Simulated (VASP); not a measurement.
A run of VASP 6.6.1 is set up as follows.

The input INCAR:

```
SYSTEM = TiAgC6N6
ALGO     = Normal         ! electronic algorithm
EDIFF    = 1E-6           ! SCF threshold, eV
ENCUT    = 520            ! plane-wave cutoff, eV
GGA      = PE             ! functional
ISIF     = 2              ! what is computed and relaxed
ISMEAR   = 0              ! smearing method
ISPIN    = 2              ! spin polarisation
LASPH    = .TRUE.         ! aspherical terms in the spheres
LCHARG   = .FALSE.        ! write CHGCAR
LMAXMIX  = 4              ! l up to which the mixer works
LORBIT   = 11             ! projections on sites
LREAL    = .FALSE.        ! projectors in reciprocal space
LWAVE    = .FALSE.        ! write WAVECAR
MAGMOM   = 1 0 0 0 0 0 0 0 0 0 0 0 0 0 ! initial moments
NBANDS   = 56             ! bands
NELM     = 150            ! most SCF steps
PREC     = Accurate       ! precision mode
SIGMA    = 0.1            ! smearing width, eV
```

File KPOINTS:

```
k-points
0
G
  4 4 4
  0 0 0
```

POSCAR

```
TiAgC6N6
1.0
    0.0000000000      5.5129235916      5.5129235916
    5.5129235916      0.0000000000      5.5129235916
    5.5129235916      5.5129235916      0.0000000000
Ti Ag C N
1 1 6 6
Direct
    0.5000000000      0.5000000000      0.5000000000
    0.0000000000      0.0000000000      0.0000000000
    0.7928343568      0.2071656432      0.2071656432
    0.2071656432      0.7928343568      0.2071656432
    0.2071656432      0.2071656432      0.7928343568
    0.2071656432      0.7928343568      0.7928343568
    0.7928343568      0.2071656432      0.7928343568
    0.7928343568      0.7928343568      0.2071656432
    0.6865601248      0.3134398752      0.3134398752
    0.3134398752      0.6865601248      0.3134398752
    0.3134398752      0.3134398752      0.6865601248
    0.3134398752      0.6865601248      0.6865601248
    0.6865601248      0.3134398752      0.6865601248
    0.6865601248      0.6865601248      0.3134398752
```

Potentials or basis: VASP PAW PBE potentials, release 64 (Ti_sv, Ag, C, N).

Command:

```bash
$ cat potpaw_PBE.64/Ti_sv/POTCAR potpaw_PBE.64/Ag/POTCAR potpaw_PBE.64/C/POTCAR potpaw_PBE.64/N/POTCAR > POTCAR
$ mpirun -np 1 vasp_std > vasp.out
```

(1) Predict the largest force.

(2) Predict the net moment.

(3) What does it give for the pressure?

Results:

(1) 0.671 eV/Å.

(2) 0.00 μB per cell.

(3) 0.7 GPa.

The PBE single point behind this (14 atoms in its input) took 27 min on one MPI rank of Intel Xeon 8481C. The host was shared, so the time is rough.
